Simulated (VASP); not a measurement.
# RbCl (Fm-3m) in VASP: notebook

The runs below take RbCl through single point, with LDA.

Everything below comes from runs of VASP 6.6.1. Logs are shortened: lines on timing, memory, paths and dates and some standing lists are left out, and cuts for length are marked.

## (1) The cell of the first run

Symmetry: Fm-3m, No. 225, cubic system. Conventional cell: a = 6.377 Å, b = 6.377 Å, c = 6.377 Å, α = 90.00°, β = 90.00°, γ = 90.00°. Rb (site symmetry m-3m) has 6 Cl at 3.19 Å within 4.2 Å. Within 4.2 Å of Cl (site symmetry m-3m) lie 6 Rb at 3.19 Å.

## (2) Single point, LDA

INCAR reads:

```
PREC = Accurate
ENCUT = 500
EDIFF = 1E-6
ISMEAR = 0
SIGMA = 0.02
LREAL = False
LASPH = True
NELM = 120
ALGO = Normal
ISIF = 2
LWAVE = False
LCHARG = False
GGA = CA
NBANDS = 15
GGA_COMPAT = False
```

KPOINTS reads:

```
regular mesh
0
Gamma
  6 6 6
```

POSCAR reads:

```
RbCl
1.0
    0.0000000000      3.1885422868      3.1885422868
    3.1885422868      0.0000000000      3.1885422868
    3.1885422868      3.1885422868      0.0000000000
Rb Cl
1 1
Direct
    0.0000000000      0.0000000000      0.0000000000
    0.5000000000      0.5000000000      0.5000000000
```

Potentials or basis: VASP PAW LDA potentials, release 64 (Rb_sv, Cl).

Launch:

```console
> cat potpaw_LDA.64/Rb_sv/POTCAR potpaw_LDA.64/Cl/POTCAR > POTCAR
> mpirun -np 1 vasp_std > vasp.out
```

OUTCAR:

```text
PREC = Accurate
   ENCUT = 500
   EDIFF = 1E-6
   ISMEAR = 0
   LREAL = False
   LASPH = True
   NELM = 120
   ISIF = 2
   GGA = CA

 ion  position               nearest neighbor table
   1  0.000  0.000  0.000-   2 3.19   2 3.19   2 3.19   2 3.19   2 3.19   2 3.19
   2  0.500  0.500  0.500-   1 3.19   1 3.19   1 3.19   1 3.19   1 3.19   1 3.19

  LATTYP: Found a face centered cubic cell.
 ALAT       =     6.3770845736

  Lattice vectors:

 A1 = (   0.0000000000,   3.1885422868,   3.1885422868)
 A2 = (   3.1885422868,   0.0000000000,   3.1885422868)
 A3 = (   3.1885422868,   3.1885422868,   0.0000000000)

Analysis of symmetry for initial positions (statically):
=====================================================================
 Subroutine PRICEL returns:
 Original cell was already a primitive cell.

 Routine SETGRP: Setting up the symmetry group for a
 face centered cubic supercell.

 Subroutine GETGRP returns: Found 48 space group operations
 (whereof 48 operations were pure point group operations)
 out of a pool of 48 trial point group operations.

The static configuration has the point symmetry O_h .

Analysis of symmetry for dynamics (positions and initial velocities):
=====================================================================
 Subroutine PRICEL returns:
 Original cell was already a primitive cell.

 Routine SETGRP: Setting up the symmetry group for a
 face centered cubic supercell.

 Subroutine GETGRP returns: Found 48 space group operations
 (whereof 48 operations were pure point group operations)
 out of a pool of 48 trial point group operations.

The dynamic configuration has the point symmetry O_h .

 Subroutine INISYM returns: Found 48 space group operations
 (whereof 48 operations are pure point group operations),
 and found     1 'primitive' translations

----------------------------------------------------------------------------------------

                                     Primitive cell

  volume of cell :      64.8346

  direct lattice vectors                    reciprocal lattice vectors
     0.000000000  3.188542287  3.188542287    -0.156811469  0.156811469  0.156811469
     3.188542287  0.000000000  3.188542287     0.156811469 -0.156811469  0.156811469
     3.188542287  3.188542287  0.000000000     0.156811469  0.156811469 -0.156811469

  length of vectors
     4.509279746  4.509279746  4.509279746     0.271605432  0.271605432  0.271605432

  position of ions in fractional coordinates (direct lattice)
     0.000000000  0.000000000  0.000000000
     0.500000000  0.500000000  0.500000000

  ion indices of the primitive-cell ions
   primitive index   ion index
                 1           1
                 2           2

----------------------------------------------------------------------------------------

 KPOINTS: regular mesh

Automatic generation of k-mesh.
 Grid dimensions read from file:
 generate k-points for:    6    6    6

 Generating k-lattice:

  Cartesian coordinates                     Fractional coordinates (reciprocal lattice)
    -0.026135245  0.026135245  0.026135245     0.166666667  0.000000000  0.000000000
     0.026135245 -0.026135245  0.026135245     0.000000000  0.166666667  0.000000000
     0.026135245  0.026135245 -0.026135245     0.000000000  0.000000000  0.166666667

  Length of vectors
     0.045267572  0.045267572  0.045267572

  Shift w.r.t. Gamma in fractional coordinates (k-lattice)
     0.000000000  0.000000000  0.000000000

 Subroutine IBZKPT returns following result:
 ===========================================

 Found     16 irreducible k-points:

 Following reciprocal coordinates:
            Coordinates               Weight
  0.000000  0.000000  0.000000      1.000000
  0.166667  0.000000  0.000000      8.000000
  0.333333  0.000000  0.000000      8.000000
  0.500000  0.000000  0.000000      4.000000
  0.166667  0.166667  0.000000      6.000000
  0.333333  0.166667  0.000000     24.000000
[... 8 lines left out ...]
 -0.333333  0.333333  0.166667     24.000000
 -0.333333  0.500000  0.166667     12.000000
   k-points           NKPTS =     16   k-points in BZ     NKDIM =     16   number of bands    NBANDS=     15
   number of dos      NEDOS =    301   number of ions     NIONS =      2
   total plane-waves  NPLWV =  46656
   dimension x,y,z NGX =    36 NGY =   36 NGZ =   36
   dimension x,y,z NGXF=    72 NGYF=   72 NGZF=   72
   ions per type =               1   1
   NGX,Y,Z   is equivalent  to a cutoff of  13.27, 13.27, 13.27 a.u.
   NGXF,Y,Z  is equivalent  to a cutoff of  26.54, 26.54, 26.54 a.u.
 SYSTEM =  unknown system
   PREC   = accura    normal or accurate (medium, high low for compatibility)
   ISTART =      0    job   : 0-new  1-cont  2-samecut
   ICHARG =      2    charge: 1-file 2-atom 10-const
   ISPIN  =      1    spin polarized calculation?
   LNONCOLLINEAR =      F non collinear calculations
   LSORBIT =      F    spin-orbit coupling
   LASPH  =      T    aspherical Exc in radial PAW
   ENCUT  =  500.0 eV  36.75 Ry    6.06 a.u.   8.22  8.22  8.22*2*pi/ulx,y,z
   NELM   =    120;   NELMIN=  2; NELMDL= -5     # of ELM steps
   EDIFF  = 0.1E-05   stopping-criterion for ELM
   LREAL  =      F    real-space projection
   EDIFFG = 0.1E-04   stopping-criterion for IOM
   NSW    =      0    number of steps for IOM
   IBRION =     -1    ionic relax: 0-MD 1-quasi-New 2-CG
   NFREE  =      0    steps in history (QN), initial steepest desc. (CG)
   ISIF   =      2    stress and relaxation
   ISYM   =      2    0-nonsym 1-usesym 2-fastsym
   POTIM  = 0.5000    time-step for ionic-motion
   TEBEG  =    0.0;   TEEND  =   0.0 temperature during run
   PSTRESS=    0.0 pullay stress
   NELECT =      16.0000    total number of electrons
   NUPDOWN=      -1.0000    fix difference up-down
   EMIN   =  10.00;   EMAX   =-10.00  energy-range for DOS
   EFERMI =   0.00;   METHOD = LEGACY
   ISMEAR =     0;   SIGMA  =   0.02  broadening in eV -4-tet -1-fermi 0-gaus
   EFERMI_NEDOS =   21; number of points for ismear=-14 and -15
   IALGO  =     38    algorithm
   IMIX   =      4    mixing-type and parameters
     AMIX     =   0.40;   BMIX     =  1.00
     AMIX_MAG =   1.60;   BMIX_MAG =  1.00
  volume/ion in A,a.u.               =      32.42       218.76
  Fermi-wavevector in a.u.,A,eV,Ry     =   1.026863  1.940490 14.346640  1.054448
  Thomas-Fermi vector in A             =   2.160778
   LORBIT       =      0    0 simple, 1 ext, 2 COOP (PROOUT), +10 PAW based schemes
   GGA     = CA    functional components
   LHFCALC =     F    Hartree Fock is set to
   AEXX    =    0.0000 exact exchange contribution
   IVDW    =     0    specifies the selected vdW correction
   LEPSILON=     F    determine dielectric tensor
   LRPA    =     F    only Hartree local field effects (RPA)
 non-spin polarized calculation
 Gauss-broadening in eV      SIGMA  =   0.02
  energy-cutoff  :      500.00
  volume of cell :       64.83
 maximum number of plane-waves:      1676
 NGX is ok and might be reduce to    36

 number of electron      15.9999998 magnetization

 Free energy of the ion-electron system (eV)
  ---------------------------------------------------
  ext. energy  EPLUGINS =         0.00000000
  ---------------------------------------------------
  free energy    TOTEN  =        -7.26741703 eV

  energy without entropy =       -7.26741703  energy(sigma->0) =       -7.26741703

 E-fermi :  -1.5926     XC(G=0):  -8.2921

 val. band max:       -1.7581511678   @ k =   0.0000   0.0000   0.0000
 cond. band min:       3.0977319291   @ k =   0.0000   0.0000   0.0000
 fundamental gap:      4.8558830970
 Fermi energy:        -1.5926091893

 k-point     1 :       0.0000    0.0000    0.0000
  band No.  band energies     occupation
      1     -25.3396      2.00000
      2     -13.7551      2.00000
      3      -9.4531      2.00000
      4      -9.4531      2.00000
      5      -9.4531      2.00000
      6      -1.7582      2.00000
      7      -1.7582      2.00000
      8      -1.7582      2.00000
      9       3.0977      0.00000
     10       5.9885      0.00000
     11       5.9885      0.00000
     12       5.9885      0.00000
     13       7.1046      0.00000
     14       7.1046      0.00000
     15      10.0905      0.00000

 k-point     2 :       0.1667    0.0000    0.0000
  band No.  band energies     occupation
      1     -25.3327      2.00000
      2     -13.7823      2.00000
      3      -9.4570      2.00000
      4      -9.4570      2.00000
      5      -9.4387      2.00000
      6      -2.0914      2.00000
      7      -1.8807      2.00000
      8      -1.8807      2.00000
      9       3.8040      0.00000
     10       5.7989      0.00000
     11       6.3734      0.00000
     12       6.3734      0.00000
     13       7.5868      0.00000
     14       7.5868      0.00000
     15      11.2919      0.00000

 k-point     3 :       0.3333    0.0000    0.0000
  band No.  band energies     occupation
      1     -25.3187      2.00000
      2     -13.8360      2.00000
      3      -9.4646      2.00000
      4      -9.4646      2.00000
      5      -9.4107      2.00000
      6      -2.6249      2.00000
      7      -2.1082      2.00000
      8      -2.1082      2.00000
      9       5.2212      0.00000
     10       5.8691      0.00000
     11       7.4456      0.00000
     12       7.4456      0.00000
     13       8.7863      0.00000
     14       8.7863      0.00000
     15      11.4746      0.00000

 k-point     4 :       0.5000    0.0000    0.0000
  band No.  band energies     occupation
      1     -25.3117      2.00000
      2     -13.8626      2.00000
      3      -9.4682      2.00000
      4      -9.4682      2.00000
      5      -9.3969      2.00000
      6      -2.8513      2.00000
      7      -2.2147      2.00000
      8      -2.2147      2.00000
      9       5.8944      0.00000
     10       6.2059      0.00000
     11       8.4889      0.00000
     12       8.4889      0.00000
     13       9.6533      0.00000
     14       9.6533      0.00000
     15      10.7649      0.00000
[... 163 lines left out ...]
 k-point    14 :       0.5000    0.3333    0.1667
  band No.  band energies     occupation
      1     -25.3102      2.00000
      2     -13.7847      2.00000
      3      -9.6249      2.00000
      4      -9.5830      2.00000
      5      -9.4539      2.00000
      6      -2.4654      2.00000
      7      -2.1225      2.00000
      8      -1.9269      2.00000
      9       5.0782      0.00000
     10       5.7914      0.00000
     11       7.9101      0.00000
     12       8.5354      0.00000
     13       8.9224      0.00000
     14       9.2509      0.00000
     15      10.3248      0.00000

 k-point    15 :      -0.3333    0.3333    0.1667
  band No.  band energies     occupation
      1     -25.3058      2.00000
      2     -13.7766      2.00000
      3      -9.6678      2.00000
      4      -9.6544      2.00000
      5      -9.4297      2.00000
      6      -2.4393      2.00000
      7      -2.0793      2.00000
      8      -2.0550      2.00000
      9       5.7451      0.00000
     10       5.8303      0.00000
     11       7.9507      0.00000
     12       8.0125      0.00000
     13       9.4462      0.00000
     14      10.2197      0.00000
     15      10.5296      0.00000

 k-point    16 :      -0.3333    0.5000    0.1667
  band No.  band energies     occupation
      1     -25.3039      2.00000
      2     -13.7339      2.00000
      3      -9.7906      2.00000
      4      -9.6693      2.00000
      5      -9.4725      2.00000
      6      -2.2147      2.00000
      7      -2.0474      2.00000
      8      -1.9403      2.00000
      9       4.7972      0.00000
     10       6.7038      0.00000
     11       7.1914      0.00000
     12       8.2668      0.00000
     13       9.2956      0.00000
     14      10.3121      0.00000
     15      10.8223      0.00000

------------------------ aborting loop because EDIFF is reached ----------------------------------------

  FORCE on cell =-STRESS in cart. coord.  units (eV):
  Direction    XX          YY          ZZ          XY          YZ          ZX
  --------------------------------------------------------------------------------------
  -------------------------------------------------------------------------------------
  Total        0.0176002      0.0176002      0.0176002     -0.0000000     -0.0000000     -0.0000000
  in kB        0.4349314      0.4349314      0.4349314     -0.0000000     -0.0000000     -0.0000000
  external PRESSURE =       0.4349314 kB  Pullay stress =       0.0000000 kB

 VOLUME and BASIS-vectors are now :
 -----------------------------------------------------------------------------
  energy-cutoff  :      500.00
  volume of cell :       64.83
      direct lattice vectors                 reciprocal lattice vectors
     0.000000000  3.188542287  3.188542287    -0.156811469  0.156811469  0.156811469
     3.188542287  0.000000000  3.188542287     0.156811469 -0.156811469  0.156811469
     3.188542287  3.188542287  0.000000000     0.156811469  0.156811469 -0.156811469

 POSITION                                       TOTAL-FORCE (eV/Angst)
 -----------------------------------------------------------------------------------
      0.00000      0.00000      0.00000         0.000000      0.000000      0.000000
      3.18854      3.18854      3.18854        -0.000000     -0.000000     -0.000000
 -----------------------------------------------------------------------------------
    total drift:                                0.000000      0.000000      0.000000

  FREE ENERGIE OF THE ION-ELECTRON SYSTEM (eV)
  ---------------------------------------------------
  free  energy   TOTEN  =        -7.2674170296 eV

  energy  without entropy=       -7.2674170296  energy(sigma->0) =       -7.26741703
```

It took 38 s on 1 thread of Intel Xeon 8259CL, shared host; peak memory 0.14 GiB.

Results:

```
Free energy            : -7.2674 eV
Pressure               : 0.0 GPa
Band gap on the k mesh : 4.86 eV
```

Levels at points of the mesh, in eV from the valence-band top:
```
           k point  band 5  band 6  band 7  band 8  band 9  band 10  band 11  band 12
(0.00, 0.00, 0.00)   -7.69    0.00    0.00    0.00    4.86     7.75     7.75     7.75
(0.50, 0.00, 0.00)   -7.64   -1.09   -0.46   -0.46    7.65     7.96    10.25    10.25
(0.50, 0.50, 0.00)   -7.85   -0.32   -0.09   -0.09    5.75     8.15     9.80    10.11
```

## (3) Single point, LDA

This run uses another cell than the first one, of 35.09 Å³/atom.

INCAR reads:

```
SYSTEM = RbCl
PREC = Accurate
ENCUT = 500
EDIFF = 1E-6
ISMEAR = 0
SIGMA = 0.1
LREAL = .False.
LASPH = .True.
NELM = 120
ALGO = Normal
ISIF = 2
LWAVE = .False.
LCHARG = .False.
GGA = CA
NBANDS = 15
GGA_COMPAT = .False.
```

KPOINTS reads:

```
regular mesh
0
Gamma
  6 6 6
  0 0 0
```

POSCAR reads:

```
RbCl
1.0
    0.0000000000      3.2740000000      3.2740000000
    3.2740000000      0.0000000000      3.2740000000
    3.2740000000      3.2740000000      0.0000000000
Rb Cl
1 1
Direct
    0.0000000000      0.0000000000      0.0000000000
    0.5000000000      0.5000000000      0.5000000000
```

Potentials or basis: VASP PAW LDA potentials, release 64 (Rb_sv, Cl).

Launch:

```console
> cat potpaw_LDA.64/Rb_sv/POTCAR potpaw_LDA.64/Cl/POTCAR > POTCAR
> mpirun -np 1 vasp_std > vasp.out
```

Wall time 37 s (1 thread of Intel Xeon 8259CL, shared host); peak memory 0.14 GiB.

Results (log left out):

| Quantity | Value |
| --- | --- |
| Free energy | -7.2441 eV |
| Pressure | -1.4 GPa |
| Band gap on the k mesh | 4.60 eV |

Levels at points of the mesh, in eV from the valence-band top:
| k point | band 5 | band 6 | band 7 | band 8 | band 9 | band 10 | band 11 | band 12 |
| --- | --- | --- | --- | --- | --- | --- | --- | --- |
| (0.00, 0.00, 0.00) | -7.86 | 0.00 | 0.00 | 0.00 | 4.60 | 7.72 | 7.72 | 7.72 |
| (0.50, 0.00, 0.00) | -7.83 | -0.96 | -0.37 | -0.37 | 7.39 | 7.68 | 9.97 | 9.97 |
| (0.50, 0.50, 0.00) | -7.98 | -0.34 | -0.11 | -0.11 | 5.84 | 7.78 | 9.36 | 9.94 |
